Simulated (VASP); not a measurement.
# LaBe2 (P6/mmm) in VASP: further runs

Runs on LaBe2. Level: PBE. Tasks: relaxation of cell and atoms.

Program: VASP 6.6.1. These are calculated values, not measurements. Logs are shortened: lines on timing, memory, paths and dates and some standing lists are left out, and cuts for length are marked.

### Step 1. The cell of the first run

The structure is hexagonal, space group P6/mmm (No. 191). The conventional cell has a = 2.910 Å, b = 2.910 Å, c = 6.483 Å, α = 90.00°, β = 90.00°, γ = 120.00°. La (site symmetry 6/mmm) has 2 Be at 2.21 Å and 6 La at 2.91 Å within 3.0 Å. Be (site symmetry 6mm) has 1 Be at 2.05 Å and 1 La at 2.21 Å within 2.7 Å.

The cell was generated, and may not be a known phase.

### Step 2. Relaxation of cell and atoms, PBE

File INCAR:

```
PREC = Accurate
ENCUT = 600
EDIFF = 1E-7
ISMEAR = 0
SIGMA = 0.2
LREAL = False
LASPH = True
NELM = 200
ALGO = Normal
ISIF = 3
LWAVE = False
LCHARG = False
GGA = PE
IBRION = 2
NSW = 36
EDIFFG = -0.08
GGA_COMPAT = False
NELMIN = 4
LMAXMIX = 6
```

File KPOINTS:

```
regular mesh
0
Gamma
  8 8 3
```

File POSCAR:

```
LaBe2
1.0
    2.9098082400      0.0000000000      0.0000000000
   -1.4549041200      2.5199678600      0.0000000000
    0.0000000000      0.0000000000      6.4829768000
La Be
1 2
Direct
    0.0000000000      0.0000000000      0.0000000000
    0.0000000000      0.0000000000      0.6584456400
    0.0000000000      0.0000000000      0.3415543600
```

Potentials or basis: VASP PAW PBE potentials, release 64 (La, Be).

Launch:

```console
cat potpaw_PBE.64/La/POTCAR potpaw_PBE.64/Be/POTCAR > POTCAR
mpirun -np 1 vasp_std > vasp.out
```

OUTCAR:

```text
PREC = Accurate
   ENCUT = 600
   EDIFF = 1E-7
   ISMEAR = 0
   LREAL = False
   LASPH = True
   NELM = 200
   ISIF = 3
   GGA = PE
   IBRION = 2
   NSW = 36
   EDIFFG = -0.08
   NELMIN = 4

 ion  position               nearest neighbor table
   1  0.000  0.000  0.000-   2 2.21   3 2.21
   2  0.000  0.000  0.658-   3 2.05   1 2.21
   3  0.000  0.000  0.342-   2 2.05   1 2.21

  LATTYP: Found a hexagonal cell.
 ALAT       =     2.9098082400
 C/A-ratio  =     2.2279738956

  Lattice vectors:

 A1 = (   2.9098082400,   0.0000000000,   0.0000000000)
 A2 = (  -1.4549041200,   2.5199678600,   0.0000000000)
 A3 = (   0.0000000000,   0.0000000000,   6.4829768000)

Analysis of symmetry for initial positions (statically):
=====================================================================
 Subroutine PRICEL returns:
 Original cell was already a primitive cell.

 Routine SETGRP: Setting up the symmetry group for a
 hexagonal supercell.

 Subroutine GETGRP returns: Found 24 space group operations
 (whereof 24 operations were pure point group operations)
 out of a pool of 24 trial point group operations.

The static configuration has the point symmetry D_6h.

Analysis of symmetry for dynamics (positions and initial velocities):
=====================================================================
 Subroutine PRICEL returns:
 Original cell was already a primitive cell.

 Routine SETGRP: Setting up the symmetry group for a
 hexagonal supercell.

 Subroutine GETGRP returns: Found 24 space group operations
 (whereof 24 operations were pure point group operations)
 out of a pool of 24 trial point group operations.

The dynamic configuration has the point symmetry D_6h.

 Subroutine INISYM returns: Found 24 space group operations
 (whereof 24 operations are pure point group operations),
 and found     1 'primitive' translations

----------------------------------------------------------------------------------------

                                     Primitive cell

  volume of cell :      47.5372

  direct lattice vectors                    reciprocal lattice vectors
     2.909808240  0.000000000  0.000000000     0.343665258  0.198415229  0.000000000
    -1.454904120  2.519967860  0.000000000     0.000000000  0.396830458  0.000000000
     0.000000000  0.000000000  6.482976800     0.000000000  0.000000000  0.154250128

  length of vectors
     2.909808240  2.909808243  6.482976800     0.396830458  0.396830458  0.154250128

  position of ions in fractional coordinates (direct lattice)
     0.000000000  0.000000000  0.000000000
     0.000000000  0.000000000  0.658445640
     0.000000000  0.000000000  0.341554360

  ion indices of the primitive-cell ions
   primitive index   ion index
                 1           1
                 2           2
                 3           3

----------------------------------------------------------------------------------------

 KPOINTS: regular mesh

Automatic generation of k-mesh.
 Grid dimensions read from file:
 generate k-points for:    8    8    3

 Generating k-lattice:

  Cartesian coordinates                     Fractional coordinates (reciprocal lattice)
     0.042958157  0.024801904  0.000000000     0.125000000 -0.000000000  0.000000000
     0.000000000  0.049603807  0.000000000     0.000000000  0.125000000  0.000000000
     0.000000000  0.000000000  0.051416709     0.000000000  0.000000000  0.333333333

  Length of vectors
     0.049603807  0.049603807  0.051416709

  Shift w.r.t. Gamma in fractional coordinates (k-lattice)
     0.000000000  0.000000000  0.000000000

 Subroutine IBZKPT returns following result:
 ===========================================

 Found     20 irreducible k-points:

 Following reciprocal coordinates:
            Coordinates               Weight
  0.000000  0.000000  0.000000      1.000000
  0.125000  0.000000  0.000000      6.000000
  0.250000  0.000000  0.000000      6.000000
  0.375000  0.000000  0.000000      6.000000
  0.500000  0.000000  0.000000      3.000000
  0.125000  0.125000  0.000000      6.000000
[... 12 lines left out ...]
  0.250000  0.250000  0.333333     12.000000
  0.375000  0.250000  0.333333     12.000000
   k-points           NKPTS =     20   k-points in BZ     NKDIM =     20   number of bands    NBANDS=     11
   number of dos      NEDOS =    301   number of ions     NIONS =      3
   total plane-waves  NPLWV =  31104
   dimension x,y,z NGX =    24 NGY =   24 NGZ =   54
   dimension x,y,z NGXF=    48 NGYF=   48 NGZF=  108
   ions per type =               1   2
   NGX,Y,Z   is equivalent  to a cutoff of  13.71, 13.71, 13.85 a.u.
   NGXF,Y,Z  is equivalent  to a cutoff of  27.42, 27.42, 27.69 a.u.
 SYSTEM =  unknown system
   PREC   = accura    normal or accurate (medium, high low for compatibility)
   ISTART =      0    job   : 0-new  1-cont  2-samecut
   ICHARG =      2    charge: 1-file 2-atom 10-const
   ISPIN  =      1    spin polarized calculation?
   LNONCOLLINEAR =      F non collinear calculations
   LSORBIT =      F    spin-orbit coupling
   LASPH  =      T    aspherical Exc in radial PAW
   ENCUT  =  600.0 eV  44.10 Ry    6.64 a.u.   5.81  5.81 12.95*2*pi/ulx,y,z
   NELM   =    200;   NELMIN=  4; NELMDL= -5     # of ELM steps
   EDIFF  = 0.1E-06   stopping-criterion for ELM
   LREAL  =      F    real-space projection
   EDIFFG = -.8E-01   stopping-criterion for IOM
   NSW    =     36    number of steps for IOM
   IBRION =      2    ionic relax: 0-MD 1-quasi-New 2-CG
   NFREE  =      1    steps in history (QN), initial steepest desc. (CG)
   ISIF   =      3    stress and relaxation
   ISYM   =      2    0-nonsym 1-usesym 2-fastsym
   POTIM  = 0.5000    time-step for ionic-motion
   TEBEG  =    0.0;   TEEND  =   0.0 temperature during run
   PSTRESS=    0.0 pullay stress
   NELECT =      15.0000    total number of electrons
   NUPDOWN=      -1.0000    fix difference up-down
   EMIN   =  10.00;   EMAX   =-10.00  energy-range for DOS
   EFERMI =   0.00;   METHOD = LEGACY
   ISMEAR =     0;   SIGMA  =   0.20  broadening in eV -4-tet -1-fermi 0-gaus
   EFERMI_NEDOS =   21; number of points for ismear=-14 and -15
   IALGO  =     38    algorithm
   IMIX   =      4    mixing-type and parameters
     AMIX     =   0.40;   BMIX     =  1.00
     AMIX_MAG =   1.60;   BMIX_MAG =  1.00
  volume/ion in A,a.u.               =      15.85       106.93
  Fermi-wavevector in a.u.,A,eV,Ry     =   1.114536  2.106167 16.901018  1.242190
  Thomas-Fermi vector in A             =   2.251132
   LORBIT       =      0    0 simple, 1 ext, 2 COOP (PROOUT), +10 PAW based schemes
   GGA     = PE    functional components
   LHFCALC =     F    Hartree Fock is set to
   AEXX    =    0.0000 exact exchange contribution
   IVDW    =     0    specifies the selected vdW correction
   LEPSILON=     F    determine dielectric tensor
   LRPA    =     F    only Hartree local field effects (RPA)
 conjugate gradient relaxation of ions
 non-spin polarized calculation
 Gauss-broadening in eV      SIGMA  =   0.20
  energy-cutoff  :      600.00
  volume of cell :       47.54
 maximum number of plane-waves:      1603
 NGX is ok and might be reduce to    24

--------------------------------------- Ionic step        1  -------------------------------------------

 number of electron      15.0000000 magnetization

 Free energy of the ion-electron system (eV)
  ---------------------------------------------------
  ext. energy  EPLUGINS =         0.00000000
  ---------------------------------------------------
  free energy    TOTEN  =        -6.55892053 eV

  energy without entropy =       -6.51372981  energy(sigma->0) =       -6.53632517

 E-fermi :   7.9327     XC(G=0): -10.3011

 val. band max:        7.9135734315   @ k =   0.2500   0.1250   0.0000
 cond. band min:       7.9726809723   @ k =   0.2500   0.0000   0.3333
 fundamental gap:      0.0591075408
 Fermi energy:         7.9326598101

 k-point     1 :       0.0000    0.0000    0.0000
  band No.  band energies     occupation
      1     -25.1589      2.00000
      2      -9.6374      2.00000
      3      -4.8353      2.00000
      4      -4.8353      2.00000
      5       1.2136      2.00000
      6       5.8841      2.00000
      7       6.7138      2.00000
      8       8.4165      0.00062
      9       9.2948      0.00000
     10      10.1338      0.00000
     11      10.9085      0.00000

 k-point     2 :       0.1250    0.0000    0.0000
  band No.  band energies     occupation
      1     -24.9623      2.00000
      2      -9.4560      2.00000
      3      -6.0217      2.00000
      4      -5.1115      2.00000
      5       1.5215      2.00000
      6       6.1990      2.00000
      7       6.7112      2.00000
      8       8.3105      0.00754
      9       9.5919      0.00000
     10       9.8485      0.00000
     11      10.9734      0.00000
[... 420 lines left out ...]
 POSITION                                       TOTAL-FORCE (eV/Angst)
 -----------------------------------------------------------------------------------
      0.00000      0.00000      0.00000         0.000000     -0.000000      0.000000
     -1.48860      2.57833      5.10856        -0.000000      0.000000     -0.049262
      2.97720     -0.00000      2.95348         0.000000     -0.000000      0.049262
 -----------------------------------------------------------------------------------
    total drift:                               -0.000000     -0.000000      0.000000

  FREE ENERGIE OF THE ION-ELECTRON SYSTEM (eV)
  ---------------------------------------------------
  free  energy   TOTEN  =        -8.3928915407 eV

  energy  without entropy=       -8.3546258999  energy(sigma->0) =       -8.37375872

--------------------------------------- Ionic step        6  -------------------------------------------

 number of electron      14.9999997 magnetization

 Free energy of the ion-electron system (eV)
  ---------------------------------------------------
  ext. energy  EPLUGINS =         0.00000000
  ---------------------------------------------------
  free energy    TOTEN  =        -8.39441797 eV

  energy without entropy =       -8.35627484  energy(sigma->0) =       -8.37534641

 E-fermi :   5.4690     XC(G=0):  -9.3187

 val. band max:        5.4081144968   @ k =   0.3750   0.1250   0.0000
 cond. band min:       5.5198517051   @ k =   0.1250   0.1250   0.0000
 fundamental gap:      0.1117372083
 Fermi energy:         5.4689973403

 k-point     1 :       0.0000    0.0000    0.0000
  band No.  band energies     occupation
      1     -27.5240      2.00000
      2     -11.2116      2.00000
      3      -7.8731      2.00000
      4      -7.8731      2.00000
      5      -0.7439      2.00000
      6       2.3323      2.00000
      7       3.3058      2.00000
      8       5.3050      1.75388
      9       6.6646      0.00000
     10       7.8015      0.00000
     11       8.2262      0.00000

 k-point     2 :       0.1250    0.0000    0.0000
  band No.  band energies     occupation
      1     -27.3570      2.00000
      2     -11.0546      2.00000
      3      -8.8872      2.00000
      4      -8.1044      2.00000
      5      -0.4429      2.00000
      6       2.5691      2.00000
      7       3.5951      2.00000
      8       5.6845      0.12757
      9       6.5393      0.00000
     10       7.6134      0.00000
     11       8.2087      0.00000
[... 272 lines left out ...]
 POSITION                                       TOTAL-FORCE (eV/Angst)
 -----------------------------------------------------------------------------------
      0.00000      0.00000      0.00000        -0.000000      0.000000     -0.000000
      0.00000     -0.00000      5.13125        -0.000000      0.000000     -0.005874
      0.00000     -0.00000      2.97710         0.000000     -0.000000      0.005874
 -----------------------------------------------------------------------------------
    total drift:                                0.000000     -0.000000      0.000000

  FREE ENERGIE OF THE ION-ELECTRON SYSTEM (eV)
  ---------------------------------------------------
  free  energy   TOTEN  =        -8.3944179744 eV

  energy  without entropy=       -8.3562748410  energy(sigma->0) =       -8.37534641

 reached required accuracy - stopping structural energy minimisation
```

It took 2.8 min on 1 thread of Intel Xeon 8481C, shared host; peak memory 0.19 GiB.

Results:

- Free energy: -8.3944 eV
- Relaxed volume: 20.76 Å³/atom
- Relaxed cell: a = 2.978 Å, b = 2.978 Å, c = 8.108 Å, α = 90.00°, β = 90.00°, γ = 120.00°
- Space group after relaxing (to 0.1 Å): P6/mmm (No. 191)
- Energy gained by relaxing: 611.8 meV/atom
- Ionic steps: 6
- Pressure after relaxing: 0.0 GPa
- Largest force after relaxing: 0.006 eV/Å
- Band gap on the k mesh: zero (an odd number of electrons rules out a gap without spin polarisation)

Forces on the atoms (eV/Å):
```
La   0.000  0.000  0.000
Be   0.000  0.000 -0.006
Be   0.000  0.000  0.006
```

The path:
```
step  energy change (eV)  largest force (eV/Å)  pressure (GPa)  volume (Å³)
   1              0.0000                2.6565           20.32        47.54
   2             -1.8134                0.3969           -0.03        61.80
   3             -1.8136                0.3919           -0.10        61.90
   4             -1.8285                0.2406            0.07        61.90
   5             -1.8340                0.0493            0.29        61.89
   6             -1.8355                0.0059            0.02        62.29
```

Final structure:
```
La Be
1.0
     2.97838    0.00000    0.00000
    -1.48919    2.57935    0.00000
     0.00000    0.00000    8.10835
La Be
1 2
Direct
  0.00000 0.00000 0.00000
  0.00000 0.00000 0.63284
  0.00000 0.00000 0.36716
```

Levels at points of the mesh, in eV from the Fermi level:
```csv
k point,band 5,band 6,band 7,band 8,band 9,band 10,band 11
"(0.00, 0.00, 0.00)",-6.21,-3.14,-2.16,-0.16,1.20,2.33,2.76
"(0.50, 0.00, 0.00)",-2.06,-1.87,-1.60,-1.35,1.04,1.44,2.19
```

Caveat: the volume moved by over 15 % at a fixed basis, so the end points are rough; spin-orbit coupling is left out, which moves the levels of the heavy elements.

[end of part 1 of 2]

The gap in the log of VASP goes by the Fermi energy; the results here count the filled bands.